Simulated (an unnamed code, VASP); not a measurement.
# One calculation of YRh2, two programs

```xyz
6
Lattice="0.0000 3.7490 3.7490 3.7490 0.0000 3.7490 3.7490 3.7490 0.0000" Properties=species:S:1:pos:R:3 pbc="T T T"
Y     0.0000    0.0000    0.0000
Y     1.8745    1.8745    1.8745
Rh    4.6863    4.6863    4.6863
Rh    4.6863    2.8117    2.8117
Rh    2.8117    2.8117    4.6863
Rh    2.8117    4.6863    2.8117
```

Alike in both runs: functional r2SCAN; k mesh 8 × 8 × 8; occupations gaussian, width 0.1 eV; no spin polarisation.

The unnamed code relaxed the structure, and its values are those at the end. VASP's run is a single point on that final structure, the one shown.

|  | VASP | unnamed code |
| --- | --- | --- |
| version | VASP 6.6.1 | unnamed code |
| potentials or method | VASP PAW PBE potentials, release 64 (Y_sv, Rh_pv) | scalar-relativistic, plane waves, PAW |
| plane-wave cutoff (eV) | 520 | 500 |
| valence electrons in the cell | 82 | 90 |

```tsv
	VASP	unnamed code	unnamed code less VASP
gap on the k mesh at the Fermi level (eV)	none	none	-
pressure (GPa)	0.5	0.0	-0.48
```

VASP's potentials were made for PBE, not for r2SCAN. A gap of «none» marks a metal or a gap that the smearing closes. VASP's potentials hold 82 valence electrons a cell and the unnamed code's 90, so a difference there can come from the potentials and not from the codes.

Time and hardware:

- unnamed code: 50 s of wall time on 1 thread of an Arm Neoverse V1, started by `dft run input.yaml --threads 1 --pin off --max-ram 2560MiB --backend cpu --events-out ev --progress --plain --runs-dir out`.

Each run was timed once on a shared host, so it is rough. The unnamed code's time covers its whole relaxation, of 2 steps. The unnamed code was a development build. These times show the scale of the cost.
